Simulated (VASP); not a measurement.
A run of VASP 6.6.1 is set up as follows.

The input INCAR:

```
  ALGO = Normal
  DIPOL = 0.5 0.5 0.285
  EDIFF = 1E-6
  ENCUT = 400
  GGA = PS
  GGA_COMPAT = F
  IDIPOL = 3
  ISIF = 2
  ISMEAR = 0
  IVDW = 12
  LASPH = T
  LCHARG = F
  LDIPOL = T
  LREAL = F
  LWAVE = F
  NBANDS = 20
  NELM = 120
  NELMDL = -8
  PREC = Accurate
  SIGMA = 0.03
```

File KPOINTS:

```
k-points
0
Gamma
  12 12 1
```

File POSCAR:

```
MoS2
1.0
    3.1168845781      0.0000000000      0.0000000000
   -1.5584422891      2.6993012253      0.0000000000
    0.0000000000      0.0000000000     30.0399999981
S Mo
2 1
Direct
    0.6666666667      0.3333333333      0.2328845240
    0.6666666667      0.3333333333      0.3370222670
    0.3333333333      0.6666666667      0.2849533955
```

Potentials or basis: VASP PAW PBE potentials, release 64 (S, Mo_sv).

Run with:

```bash
$ cat potpaw_PBE.64/S/POTCAR potpaw_PBE.64/Mo_sv/POTCAR > POTCAR
$ mpirun -np 1 vasp_std > vasp.out
```

(1) What does it give for the band gap on the k mesh?

(2) What does it give for the dispersion energy per atom?

Results:

(1) 1.90 eV.

(2) -0.250 eV.

Run time: the PBEsol+D3(BJ) single point behind this (3 atoms in its input) took 1.7 min on one MPI rank of Intel Xeon 8481C. The host was shared, so the time is rough.
